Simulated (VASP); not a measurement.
# ZnO (P6_3mc) in VASP: single point with PBE

Aim: the single point of ZnO with PBE.

All numbers are computed with VASP 6.6.1; they aren't measurements. Logs are shortened: lines on timing, memory, paths and dates and some standing lists are left out, and cuts for length are marked.

### Step 1. The cell of the first run

The structure is hexagonal, space group P6_3mc (No. 186). The conventional cell has a = 3.235 Å, b = 3.235 Å, c = 5.211 Å, α = 90.00°, β = 90.00°, γ = 120.00°. Zn (site symmetry 3m) has 4 O at 1.97 to 1.98 Å within 2.6 Å. Within 2.6 Å of O (site symmetry 3m) lie 4 Zn at 1.97 to 1.98 Å.

### Step 2. Single point, PBE

INCAR

```
ALGO = Normal
EDIFF = 1E-6
ENCUT = 1340
GGA = PE
GGA_COMPAT = F
ISIF = 2
ISMEAR = -1
LASPH = T
LCHARG = F
LREAL = F
LWAVE = F
NBANDS = 26
NELM = 120
PREC = Accurate
SIGMA = 0.02
```

KPOINTS

```
k-points
0
Gamma
  12 12 6
```

POSCAR

```
ZnO
1.0
    3.2353520104      0.0000000000      0.0000000000
   -1.6176760052      2.8018970312      0.0000000000
    0.0000000000      0.0000000000      5.2109135507
Zn O
2 2
Direct
    0.3333333333      0.6666666667      0.4996551295
    0.6666666667      0.3333333333     -0.0003448705
    0.6666666667      0.3333333333      0.3793548705
    0.3333333333      0.6666666667      0.8793548705
```

Potentials or basis: VASP PAW PBE potentials, release 64 (Zn, O_h).

Run with:

```sh
> cat potpaw_PBE.64/Zn/POTCAR potpaw_PBE.64/O_h/POTCAR > POTCAR
> mpirun -np 1 vasp_std > vasp.out
```

OUTCAR:

```text
EDIFF = 1E-6
   ENCUT = 1340
   GGA = PE
   ISIF = 2
   ISMEAR = -1
   LASPH = T
   LREAL = F
   NELM = 120
   PREC = Accurate

 ion  position               nearest neighbor table
   1  0.333  0.667  0.500-   3 1.97   3 1.97   3 1.97   4 1.98
   2  0.667  0.333  1.000-   4 1.97   4 1.97   4 1.97   3 1.98
   3  0.667  0.333  0.379-   1 1.97   1 1.97   1 1.97   2 1.98
   4  0.333  0.667  0.879-   2 1.97   2 1.97   2 1.97   1 1.98

  LATTYP: Found a hexagonal cell.
 ALAT       =     3.2353520104
 C/A-ratio  =     1.6106171860

  Lattice vectors:

 A1 = (   3.2353520104,   0.0000000000,   0.0000000000)
 A2 = (  -1.6176760052,   2.8018970312,   0.0000000000)
 A3 = (   0.0000000000,   0.0000000000,   5.2109135507)

Analysis of symmetry for initial positions (statically):
=====================================================================
 Subroutine PRICEL returns:
 Original cell was already a primitive cell.

 Routine SETGRP: Setting up the symmetry group for a
 hexagonal supercell.

 Subroutine GETGRP returns: Found 12 space group operations
 (whereof  6 operations were pure point group operations)
 out of a pool of 24 trial point group operations.

The static configuration has the point symmetry C_3v.
 The point group associated with its full space group is C_6v.

Analysis of symmetry for dynamics (positions and initial velocities):
=====================================================================
 Subroutine PRICEL returns:
 Original cell was already a primitive cell.

 Routine SETGRP: Setting up the symmetry group for a
 hexagonal supercell.

 Subroutine GETGRP returns: Found 12 space group operations
 (whereof  6 operations were pure point group operations)
 out of a pool of 24 trial point group operations.

The dynamic configuration has the point symmetry C_3v.
 The point group associated with its full space group is C_6v.

 Subroutine INISYM returns: Found 12 space group operations
 (whereof  6 operations are pure point group operations),
 and found     1 'primitive' translations

----------------------------------------------------------------------------------------

                                     Primitive cell

  volume of cell :      47.2376

  direct lattice vectors                    reciprocal lattice vectors
     3.235352010  0.000000000  0.000000000     0.309085378  0.178450526  0.000000000
    -1.617676005  2.801897031  0.000000000     0.000000000  0.356901053  0.000000000
     0.000000000  0.000000000  5.210913551     0.000000000  0.000000000  0.191904930

  length of vectors
     3.235352010  3.235352010  5.210913551     0.356901053  0.356901053  0.191904930

  position of ions in fractional coordinates (direct lattice)
     0.333333333  0.666666667  0.499655129
     0.666666667  0.333333333  0.999655129
     0.666666667  0.333333333  0.379354871
     0.333333333  0.666666667  0.879354871

  ion indices of the primitive-cell ions
   primitive index   ion index
                 1           1
                 2           2
                 3           3
                 4           4

----------------------------------------------------------------------------------------

 KPOINTS: k-points

Automatic generation of k-mesh.
 Grid dimensions read from file:
 generate k-points for:   12   12    6

 Generating k-lattice:

  Cartesian coordinates                     Fractional coordinates (reciprocal lattice)
     0.025757115  0.014870877  0.000000000     0.083333333  0.000000000  0.000000000
     0.000000000  0.029741754  0.000000000     0.000000000  0.083333333  0.000000000
     0.000000000  0.000000000  0.031984155     0.000000000  0.000000000  0.166666667

  Length of vectors
     0.029741754  0.029741754  0.031984155

  Shift w.r.t. Gamma in fractional coordinates (k-lattice)
     0.000000000  0.000000000  0.000000000

 Subroutine IBZKPT returns following result:
 ===========================================

 Found     76 irreducible k-points:

 Following reciprocal coordinates:
            Coordinates               Weight
  0.000000  0.000000  0.000000      1.000000
  0.083333 -0.000000  0.000000      6.000000
  0.166667 -0.000000  0.000000      6.000000
  0.250000 -0.000000  0.000000      6.000000
  0.333333  0.000000  0.000000      6.000000
  0.416667 -0.000000  0.000000      6.000000
[... 16 lines left out ...]
  0.250000 -0.000000  0.166667     12.000000
  0.333333  0.000000  0.166667     12.000000
 [... further k-points ...]
   k-points           NKPTS =     76   k-points in BZ     NKDIM =     76   number of bands    NBANDS=     26
   number of dos      NEDOS =    301   number of ions     NIONS =      4
   total plane-waves  NPLWV = 102400
   dimension x,y,z NGX =    40 NGY =   40 NGZ =   64
   dimension x,y,z NGXF=    80 NGYF=   80 NGZF=  128
   ions per type =               2   2
   NGX,Y,Z   is equivalent  to a cutoff of  20.55, 20.55, 20.42 a.u.
   NGXF,Y,Z  is equivalent  to a cutoff of  41.11, 41.11, 40.84 a.u.
 SYSTEM =  unknown system
   PREC   = accura    normal or accurate (medium, high low for compatibility)
   ISTART =      0    job   : 0-new  1-cont  2-samecut
   ICHARG =      2    charge: 1-file 2-atom 10-const
   ISPIN  =      1    spin polarized calculation?
   LNONCOLLINEAR =      F non collinear calculations
   LSORBIT =      F    spin-orbit coupling
   LASPH  =      T    aspherical Exc in radial PAW
   ENCUT  = 1340.0 eV  98.49 Ry    9.92 a.u.   9.66  9.66 15.55*2*pi/ulx,y,z
   NELM   =    120;   NELMIN=  2; NELMDL= -5     # of ELM steps
   EDIFF  = 0.1E-05   stopping-criterion for ELM
   LREAL  =      F    real-space projection
[... 7 lines left out ...]
   TEBEG  =    0.0;   TEEND  =   0.0 temperature during run
   PSTRESS=    0.0 pullay stress
   NELECT =      36.0000    total number of electrons
   NUPDOWN=      -1.0000    fix difference up-down
   EMIN   =  10.00;   EMAX   =-10.00  energy-range for DOS
   EFERMI =   0.00;   METHOD = LEGACY
   ISMEAR =    -1;   SIGMA  =   0.02  broadening in eV -4-tet -1-fermi 0-gaus
   EFERMI_NEDOS =   21; number of points for ismear=-14 and -15
   IALGO  =     38    algorithm
   IMIX   =      4    mixing-type and parameters
     AMIX     =   0.40;   BMIX     =  1.00
     AMIX_MAG =   1.60;   BMIX_MAG =  1.00
  volume/ion in A,a.u.               =      11.81        79.69
  Fermi-wavevector in a.u.,A,eV,Ry     =   1.495362  2.825825 30.424108  2.236109
  Thomas-Fermi vector in A             =   2.607517
   LORBIT       =      0    0 simple, 1 ext, 2 COOP (PROOUT), +10 PAW based schemes
   GGA     = PE    functional components
   LHFCALC =     F    Hartree Fock is set to
   AEXX    =    0.0000 exact exchange contribution
   IVDW    =     0    specifies the selected vdW correction
   LEPSILON=     F    determine dielectric tensor
   LRPA    =     F    only Hartree local field effects (RPA)
 non-spin polarized calculation
  energy-cutoff  :     1340.00
  volume of cell :       47.24
 maximum number of plane-waves:      5336
 NGX is ok and might be reduce to    40

 number of electron      36.0000000 magnetization

 Free energy of the ion-electron system (eV)
  ---------------------------------------------------
  ext. energy  EPLUGINS =         0.00000000
  ---------------------------------------------------
  free energy    TOTEN  =       -17.82366877 eV

  energy without entropy =      -17.82366877  energy(sigma->0) =      -17.82366877

 E-fermi :   2.0096     XC(G=0): -10.9555

 val. band max:        1.5997490466   @ k =   0.0000   0.0000   0.0000
 cond. band min:       2.3957327109   @ k =   0.0000   0.0000   0.0000
 fundamental gap:      0.7959836643
 Fermi energy:         2.0095890755

 k-point     1 :       0.0000    0.0000    0.0000
  band No.  band energies     occupation
      1     -16.5548      2.00000
      2     -15.8210      2.00000
      3      -4.1374      2.00000
      4      -4.1374      2.00000
      5      -4.0989      2.00000
      6      -4.0837      2.00000
[... 18 lines left out ...]
     25      15.8099      0.00000
     26      15.8099      0.00000

 k-point     2 :       0.0833   -0.0000    0.0000
  band No.  band energies     occupation
      1     -16.5158      2.00000
      2     -15.8036      2.00000
      3      -4.1854      2.00000
      4      -4.1145      2.00000
      5      -4.0587      2.00000
      6      -4.0426      2.00000
[... 18 lines left out ...]
     25      15.7794      0.00000
     26      15.9053      0.00000

 k-point     3 :       0.1667   -0.0000    0.0000
  band No.  band energies     occupation
      1     -16.4060      2.00000
      2     -15.7572      2.00000
      3      -4.2943      2.00000
      4      -4.0541      2.00000
      5      -4.0268      2.00000
      6      -3.9604      2.00000
[... 18 lines left out ...]
     25      15.7111      0.00000
     26      16.0032      0.00000

 k-point     4 :       0.2500   -0.0000    0.0000
  band No.  band energies     occupation
      1     -16.2466      2.00000
      2     -15.6985      2.00000
      3      -4.4040      2.00000
      4      -4.0531      2.00000
      5      -3.9798      2.00000
      6      -3.8585      2.00000
[... 18 lines left out ...]
     25      15.0166      0.00000
     26      15.8582      0.00000

 k-point     5 :       0.3333    0.0000    0.0000
  band No.  band energies     occupation
      1     -16.0711      2.00000
      2     -15.6504      2.00000
      3      -4.4557      2.00000
      4      -4.0951      2.00000
      5      -3.9190      2.00000
      6      -3.7212      2.00000
[... 18 lines left out ...]
     25      15.0661      0.00000
     26      15.7560      0.00000

 k-point     6 :       0.4167   -0.0000    0.0000
  band No.  band energies     occupation
      1     -15.9225      2.00000
      2     -15.6314      2.00000
      3      -4.4252      2.00000
      4      -4.1483      2.00000
      5      -3.8848      2.00000
      6      -3.5782      2.00000
[... 427 lines left out ...]
 k-point    21 :       0.0833   -0.0000    0.1667
  band No.  band energies     occupation
      1     -16.4703      2.00000
      2     -15.8535      2.00000
      3      -4.2159      2.00000
      4      -4.1764      2.00000
      5      -4.1070      2.00000
      6      -4.0746      2.00000
[... 18 lines left out ...]
     25      15.1374      0.00000
     26      15.6901      0.00000

 k-point    22 :       0.1667   -0.0000    0.1667
  band No.  band energies     occupation
      1     -16.3639      2.00000
      2     -15.8019      2.00000
      3      -4.3268      2.00000
      4      -4.1487      2.00000
      5      -4.0443      2.00000
      6      -3.9933      2.00000
[... 18 lines left out ...]
     25      14.8760      0.00000
     26      15.7878      0.00000

 k-point    23 :       0.2500   -0.0000    0.1667
  band No.  band energies     occupation
      1     -16.2102      2.00000
      2     -15.7353      2.00000
      3      -4.4354      2.00000
      4      -4.1635      2.00000
      5      -3.9655      2.00000
      6      -3.8821      2.00000
[... 18 lines left out ...]
     25      15.0165      0.00000
     26      15.7257      0.00000

 k-point    24 :       0.3333    0.0000    0.1667
  band No.  band energies     occupation
      1     -16.0420      2.00000
      2     -15.6774      2.00000
      3      -4.4895      2.00000
      4      -4.2000      2.00000
      5      -3.8986      2.00000
      6      -3.7483      2.00000
[... 18 lines left out ...]
     25      15.0827      0.00000
     26      15.6832      0.00000

 [... further k-points ...]

------------------------ aborting loop because EDIFF is reached ----------------------------------------

  FORCE on cell =-STRESS in cart. coord.  units (eV):
  Direction    XX          YY          ZZ          XY          YZ          ZX
  --------------------------------------------------------------------------------------
  -------------------------------------------------------------------------------------
  Total        2.0536863      2.0536863      2.0902983      0.0000000      0.0000000      0.0000000
  in kB       69.6557732     69.6557732     70.8975569      0.0000000      0.0000000      0.0000000
  external PRESSURE =      70.0697011 kB  Pullay stress =       0.0000000 kB

 VOLUME and BASIS-vectors are now :
 -----------------------------------------------------------------------------
  energy-cutoff  :     1340.00
  volume of cell :       47.24
      direct lattice vectors                 reciprocal lattice vectors
     3.235352010  0.000000000  0.000000000     0.309085378  0.178450526  0.000000000
    -1.617676005  2.801897031  0.000000000     0.000000000  0.356901053  0.000000000
     0.000000000  0.000000000  5.210913551     0.000000000  0.000000000  0.191904930

 POSITION                                       TOTAL-FORCE (eV/Angst)
 -----------------------------------------------------------------------------------
     -0.00000      1.86793      2.60366         0.000000      0.000000      0.004052
      1.61768      0.93397      5.20912        -0.000000     -0.000000      0.004052
      1.61768      0.93397      1.97679        -0.000000      0.000000     -0.004052
     -0.00000      1.86793      4.58224         0.000000     -0.000000     -0.004052
 -----------------------------------------------------------------------------------
    total drift:                                0.000000     -0.000000      0.000218

  FREE ENERGIE OF THE ION-ELECTRON SYSTEM (eV)
  ---------------------------------------------------
  free  energy   TOTEN  =       -17.8236687666 eV

  energy  without entropy=      -17.8236687666  energy(sigma->0) =      -17.82366877
```

Run time: 7 min. Hardware: 1 thread of AMD EPYC 7R13 (Zen 3), shared host; peak memory 0.49 GiB.

Results:

- Free energy: -17.8237 eV
- Pressure: 7.0 GPa
- Largest force: 0.004 eV/Å
- Band gap on the k mesh: 0.80 eV

Forces on the atoms (eV/Å):
```
Zn   0.000  0.000  0.004
Zn   0.000  0.000  0.004
O    0.000  0.000 -0.004
O    0.000  0.000 -0.004
```

Caveat: the cell stands under pressure; semilocal functionals underestimate gaps, and a narrow one can read as zero.
